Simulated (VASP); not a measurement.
# RuBrCl in VASP: a series of runs

RuBrCl is run at these levels: PBEsol, PBE; tasks: single point.

Everything below comes from runs of VASP 6.6.1. Logs are shortened: lines on timing, memory, paths and dates and some standing lists are left out, and cuts for length are marked.

## 1. The cell of the first run

The cell holds a slab with vacuum, 3 atoms: a = 3.639 Å, b = 3.639 Å, c = 29.956 Å, α = 90.00°, β = 90.00°, γ = 120.00°.

## 2. Single point, PBEsol

Input file INCAR:

```
SYSTEM = RuBrCl
  PREC = Accurate
  ENCUT = 520
  EDIFF = 1E-6
  ISMEAR = -1
  SIGMA = 0.02
  LREAL = .False.
  LASPH = .True.
  NELM = 60
  ALGO = Normal
  ISIF = 2
  LWAVE = .False.
  LCHARG = .False.
  LDIPOL = .True.
  IDIPOL = 3
  DIPOL = 0.5 0.5 0.300
  GGA = PS
  NBANDS = 21
```

Input file KPOINTS:

```
regular mesh
0
Gamma
  12 12 1
  0 0 0
```

Input file POSCAR:

```
RuBrCl
1.0
    3.6385196692      0.0000000000      0.0000000000
   -1.8192598346      3.1510504657      0.0000000000
    0.0000000000      0.0000000000     29.9556252544
Ru Cl Br
1 1 1
Direct
    0.0000000000      0.0000000000      0.3013249562
    0.3333333333      0.6666666667      0.3414800402
    0.6666666667      0.3333333333      0.2585282180
```

Potentials or basis: VASP PAW PBE potentials, release 64 (Ru_pv, Cl, Br).

On the command line:

```
$ cat potpaw_PBE.64/Ru_pv/POTCAR potpaw_PBE.64/Cl/POTCAR potpaw_PBE.64/Br/POTCAR > POTCAR
$ mpirun -np 1 vasp_std > vasp.out
```

OUTCAR:

```text
SYSTEM = RuBrCl
   PREC = Accurate
   ENCUT = 520
   EDIFF = 1E-6
   ISMEAR = -1
   LREAL = .False.
   LASPH = .True.
   NELM = 60
   ISIF = 2
   GGA = PS

 ion  position               nearest neighbor table
   1  0.000  0.000  0.301-   2 2.42   2 2.42   2 2.42   3 2.46   3 2.46   3 2.46
   2  0.333  0.667  0.341-   1 2.42   1 2.42   1 2.42
   3  0.667  0.333  0.259-   1 2.46   1 2.46   1 2.46

  LATTYP: Found a hexagonal cell.
 ALAT       =     3.6385196692
 C/A-ratio  =     8.2329155750

  Lattice vectors:

 A1 = (   3.6385196692,   0.0000000000,   0.0000000000)
 A2 = (  -1.8192598346,   3.1510504657,   0.0000000000)
 A3 = (   0.0000000000,   0.0000000000,  29.9556252544)

Analysis of symmetry for initial positions (statically):
=====================================================================
 Subroutine PRICEL returns:
 Original cell was already a primitive cell.

 Routine SETGRP: Setting up the symmetry group for a
 hexagonal supercell.

 Subroutine GETGRP returns: Found  6 space group operations
 (whereof  6 operations were pure point group operations)
 out of a pool of 24 trial point group operations.

The static configuration has the point symmetry C_3v.

Analysis of symmetry for dynamics (positions and initial velocities):
=====================================================================
 Subroutine PRICEL returns:
 Original cell was already a primitive cell.

 Routine SETGRP: Setting up the symmetry group for a
 hexagonal supercell.

 Subroutine GETGRP returns: Found  6 space group operations
 (whereof  6 operations were pure point group operations)
 out of a pool of 24 trial point group operations.

The dynamic configuration has the point symmetry C_3v.

 Subroutine INISYM returns: Found  6 space group operations
 (whereof  6 operations are pure point group operations),
 and found     1 'primitive' translations

----------------------------------------------------------------------------------------

                                     Primitive cell

  volume of cell :     343.4460

  direct lattice vectors                    reciprocal lattice vectors
     3.638519669  0.000000000  0.000000000     0.274837047  0.158677243  0.000000000
    -1.819259835  3.151050466  0.000000000     0.000000000  0.317354486  0.000000000
     0.000000000  0.000000000 29.955625254     0.000000000  0.000000000  0.033382712

  length of vectors
     3.638519669  3.638519669 29.955625254     0.317354486  0.317354486  0.033382712

  position of ions in fractional coordinates (direct lattice)
     0.000000000  0.000000000  0.301324956
     0.333333333  0.666666667  0.341480040
     0.666666667  0.333333333  0.258528218

  ion indices of the primitive-cell ions
   primitive index   ion index
                 1           1
                 2           2
                 3           3

----------------------------------------------------------------------------------------

 KPOINTS: regular mesh

Automatic generation of k-mesh.
 Grid dimensions read from file:
 generate k-points for:   12   12    1

 Generating k-lattice:

  Cartesian coordinates                     Fractional coordinates (reciprocal lattice)
     0.022903087  0.013223104  0.000000000     0.083333333 -0.000000000  0.000000000
     0.000000000  0.026446207  0.000000000     0.000000000  0.083333333  0.000000000
     0.000000000  0.000000000  0.033382712     0.000000000  0.000000000  1.000000000

  Length of vectors
     0.026446207  0.026446207  0.033382712

  Shift w.r.t. Gamma in fractional coordinates (k-lattice)
     0.000000000  0.000000000  0.000000000

 Subroutine IBZKPT returns following result:
 ===========================================

 Found     19 irreducible k-points:

 Following reciprocal coordinates:
            Coordinates               Weight
  0.000000  0.000000  0.000000      1.000000
  0.083333 -0.000000  0.000000      6.000000
  0.166667  0.000000  0.000000      6.000000
  0.250000  0.000000  0.000000      6.000000
  0.333333 -0.000000  0.000000      6.000000
  0.416667 -0.000000  0.000000      6.000000
[... 11 lines left out ...]
  0.333333  0.250000  0.000000     12.000000
  0.333333  0.333333  0.000000      2.000000
   k-points           NKPTS =     19   k-points in BZ     NKDIM =     19   number of bands    NBANDS=     21
   number of dos      NEDOS =    301   number of ions     NIONS =      3
   total plane-waves  NPLWV = 175616
   dimension x,y,z NGX =    28 NGY =   28 NGZ =  224
   dimension x,y,z NGXF=    56 NGYF=   56 NGZF=  448
   ions per type =               1   1   1
   NGX,Y,Z   is equivalent  to a cutoff of  12.79, 12.79, 12.43 a.u.
   NGXF,Y,Z  is equivalent  to a cutoff of  25.59, 25.59, 24.86 a.u.
 SYSTEM =  RuBrCl
   PREC   = accura    normal or accurate (medium, high low for compatibility)
   ISTART =      0    job   : 0-new  1-cont  2-samecut
   ICHARG =      2    charge: 1-file 2-atom 10-const
   ISPIN  =      1    spin polarized calculation?
   LNONCOLLINEAR =      F non collinear calculations
   LSORBIT =      F    spin-orbit coupling
   LASPH  =      T    aspherical Exc in radial PAW
   ENCUT  =  520.0 eV  38.22 Ry    6.18 a.u.   6.77  6.77 55.70*2*pi/ulx,y,z
   NELM   =     60;   NELMIN=  2; NELMDL= -5     # of ELM steps
   EDIFF  = 0.1E-05   stopping-criterion for ELM
   LREAL  =      F    real-space projection
   EDIFFG = 0.1E-04   stopping-criterion for IOM
   NSW    =      0    number of steps for IOM
   IBRION =     -1    ionic relax: 0-MD 1-quasi-New 2-CG
   NFREE  =      0    steps in history (QN), initial steepest desc. (CG)
   ISIF   =      2    stress and relaxation
   ISYM   =      2    0-nonsym 1-usesym 2-fastsym
   POTIM  = 0.5000    time-step for ionic-motion
   TEBEG  =    0.0;   TEEND  =   0.0 temperature during run
   PSTRESS=    0.0 pullay stress
   NELECT =      28.0000    total number of electrons
   NUPDOWN=      -1.0000    fix difference up-down
   EMIN   =  10.00;   EMAX   =-10.00  energy-range for DOS
   EFERMI =   0.00;   METHOD = LEGACY
   ISMEAR =    -1;   SIGMA  =   0.02  broadening in eV -4-tet -1-fermi 0-gaus
   EFERMI_NEDOS =   21; number of points for ismear=-14 and -15
   IALGO  =     38    algorithm
   IMIX   =      4    mixing-type and parameters
     AMIX     =   0.40;   BMIX     =  1.00
     AMIX_MAG =   1.60;   BMIX_MAG =  1.00
  volume/ion in A,a.u.               =     114.48       772.56
  Fermi-wavevector in a.u.,A,eV,Ry     =   0.709863  1.341447  6.856055  0.503906
  Thomas-Fermi vector in A             =   1.796558
   LORBIT       =      0    0 simple, 1 ext, 2 COOP (PROOUT), +10 PAW based schemes
   GGA     = PS    functional components
   LHFCALC =     F    Hartree Fock is set to
   AEXX    =    0.0000 exact exchange contribution
   IVDW    =     0    specifies the selected vdW correction
   LEPSILON=     F    determine dielectric tensor
   LRPA    =     F    only Hartree local field effects (RPA)
 non-spin polarized calculation
  energy-cutoff  :      520.00
  volume of cell :      343.45
 maximum number of plane-waves:      9274
 NGX is ok and might be reduce to    28
   NGX = 13   NGY = 13   NGZ =111

 number of electron      27.9999996 magnetization

 dipolmoment           0.000000      0.000000      0.041740 electrons x Angstroem

 Free energy of the ion-electron system (eV)
  ---------------------------------------------------
  ext. energy  EPLUGINS =         0.00000000
  ---------------------------------------------------
  free energy    TOTEN  =       -14.50664803 eV

  energy without entropy =      -14.50664803  energy(sigma->0) =      -14.50664803

 E-fermi :  -2.4058     XC(G=0):  -2.1754

 val. band max:       -2.9292136632   @ k =   0.1667   0.0833   0.0000
 cond. band min:      -1.7877217864   @ k =   0.2500   0.0000   0.0000
 fundamental gap:      1.1414918768
 Fermi energy:        -2.4058324766

 k-point     1 :       0.0000    0.0000    0.0000
  band No.  band energies     occupation
      1     -44.9391      2.00000
      2     -44.9391      2.00000
      3     -44.8553      2.00000
      4     -20.2099      2.00000
      5     -19.0472      2.00000
      6      -9.2817      2.00000
[... 13 lines left out ...]
     20       1.8406      0.00000
     21       2.2783      0.00000

 k-point     2 :       0.0833   -0.0000    0.0000
  band No.  band energies     occupation
      1     -44.9421      2.00000
      2     -44.9398      2.00000
      3     -44.8548      2.00000
      4     -20.1578      2.00000
      5     -19.0530      2.00000
      6      -9.2234      2.00000
[... 13 lines left out ...]
     20       2.2210      0.00000
     21       2.3932      0.00000

 k-point     3 :       0.1667    0.0000    0.0000
  band No.  band energies     occupation
      1     -44.9503      2.00000
      2     -44.9417      2.00000
      3     -44.8533      2.00000
      4     -20.0111      2.00000
      5     -19.0695      2.00000
      6      -9.1007      2.00000
[... 13 lines left out ...]
     20       2.6943      0.00000
     21       2.8078      0.00000
[... 337 lines left out ...]
 k-point    18 :       0.3333    0.2500    0.0000
  band No.  band energies     occupation
      1     -44.9756      2.00000
      2     -44.9626      2.00000
      3     -44.8466      2.00000
      4     -19.2231      2.00000
      5     -19.1720      2.00000
      6      -9.4400      2.00000
[... 13 lines left out ...]
     20       5.0706      0.00000
     21       5.4105      0.00000

 k-point    19 :       0.3333    0.3333    0.0000
  band No.  band energies     occupation
      1     -44.9707      2.00000
      2     -44.9694      2.00000
      3     -44.8463      2.00000
      4     -19.1923      2.00000
      5     -19.1721      2.00000
      6      -9.1200      2.00000
[... 13 lines left out ...]
     20       5.0762      0.00000
     21       5.3346      0.00000

------------------------ aborting loop because EDIFF is reached ----------------------------------------

 vacuum level on the upper side and lower side of the slab       (xc-potential included)         0.317        -0.330

  FORCE on cell =-STRESS in cart. coord.  units (eV):
  Direction    XX          YY          ZZ          XY          YZ          ZX
  --------------------------------------------------------------------------------------
  -------------------------------------------------------------------------------------
  Total        0.0181010      0.0181010      0.0069626      0.0000000      0.0000000      0.0000000
  in kB        0.0844413      0.0844413      0.0324807      0.0000000      0.0000000      0.0000000
  external PRESSURE =       0.0671211 kB  Pullay stress =       0.0000000 kB

 VOLUME and BASIS-vectors are now :
 -----------------------------------------------------------------------------
  energy-cutoff  :      520.00
  volume of cell :      343.45
      direct lattice vectors                 reciprocal lattice vectors
     3.638519669  0.000000000  0.000000000     0.274837047  0.158677243  0.000000000
    -1.819259835  3.151050466  0.000000000     0.000000000  0.317354486  0.000000000
     0.000000000  0.000000000 29.955625254     0.000000000  0.000000000  0.033382712

 POSITION                                       TOTAL-FORCE (eV/Angst)
 -----------------------------------------------------------------------------------
      0.00000      0.00000      9.02638        -0.000000      0.000000     -0.005397
     -0.00000      2.10070     10.22925         0.000000     -0.000000      0.015993
      1.81926      1.05035      7.74437        -0.000000     -0.000000     -0.010596
 -----------------------------------------------------------------------------------
    total drift:                                0.000000     -0.000000     -0.000315

  FREE ENERGIE OF THE ION-ELECTRON SYSTEM (eV)
  ---------------------------------------------------
  free  energy   TOTEN  =       -14.5066480260 eV

  energy  without entropy=      -14.5066480260  energy(sigma->0) =      -14.50664803

 vacuum level on the upper side and lower side of the slab         2.172         1.513
```

It took 4.8 min on 1 thread of Oxide Virtual Turin-like, shared host; peak memory 0.48 GiB.

What came out:

| Item | Value |
| --- | --- |
| Free energy | -14.5066 eV |
| Largest force | 0.016 eV/Å |
| Band gap on the k mesh | 1.14 eV (least direct gap 1.15 eV) |

Forces in eV/Å, atoms in the order of the input:
```
Ru   0.000  0.000 -0.005
Cl   0.000  0.000  0.016
Br   0.000  0.000 -0.011
```

Caveat: the PAW data sets were made with another functional, which shifts forces and pressure a little.

## 3. Single point, PBE

This run uses another cell than the first one.

Input file INCAR:

```
ALGO = Normal ; DIPOL = 0.5 0.5 0.300
EDIFF = 1E-6 ; ENCUT = 520
GGA = PE ; IDIPOL = 3
ISIF = 2 ; ISMEAR = -1
LASPH = T ; LCHARG = T
LDIPOL = T ; LELF = T
LREAL = F ; LVACPOTAV = T
LVHAR = T ; LWAVE = F
NBANDS = 21 ; NELM = 80
PREC = Accurate ; SIGMA = 0.02
```

Input file KPOINTS:

```
k-points
0
Gamma
  12 12 1
```

Input file POSCAR:

```
RuBrCl
1.0
    3.6616484616      0.0000000000      0.0000000000
   -1.8308242308      3.1710805875      0.0000000000
    0.0000000000      0.0000000000     29.9556252544
Ru Cl Br
1 1 1
Direct
    0.0000000000      0.0000000000      0.3014584349
    0.3333333333      0.6666666667      0.3431505136
    0.6666666667      0.3333333333      0.2567242659
```

Potentials or basis: VASP PAW PBE potentials, release 64 (Ru_pv, Cl, Br).

On the command line:

```
$ cat potpaw_PBE.64/Ru_pv/POTCAR potpaw_PBE.64/Cl/POTCAR potpaw_PBE.64/Br/POTCAR > POTCAR
$ mpirun -np 1 vasp_std > vasp.out
```

It took 5.9 min on 1 thread of Oxide Virtual Turin-like, shared host; peak memory 0.49 GiB.

The run converged. Its results:

```yaml
Free_energy: -13.1999 eV
Largest_force: 0.139 eV/Å
Band_gap_on_the_k_mesh: 1.15 eV
```

Forces on the atoms (eV/Å):
```
Ru   0.000  0.000 -0.077
Cl   0.000  0.000 -0.063
Br   0.000  0.000  0.139
```

Levels at points of the mesh, in eV from the valence-band top:
```tsv
k point	band 10	band 11	band 12	band 13	band 14	band 15	band 16	band 17	band 18	band 19
(0.00, 0.00, 0.00)	-2.96	-2.96	-1.15	-1.15	-0.21	1.86	1.86	3.52	4.40	4.66
(0.50, 0.00, 0.00)	-4.07	-3.86	-1.16	-0.37	-0.21	1.83	1.91	5.27	5.47	7.17
```
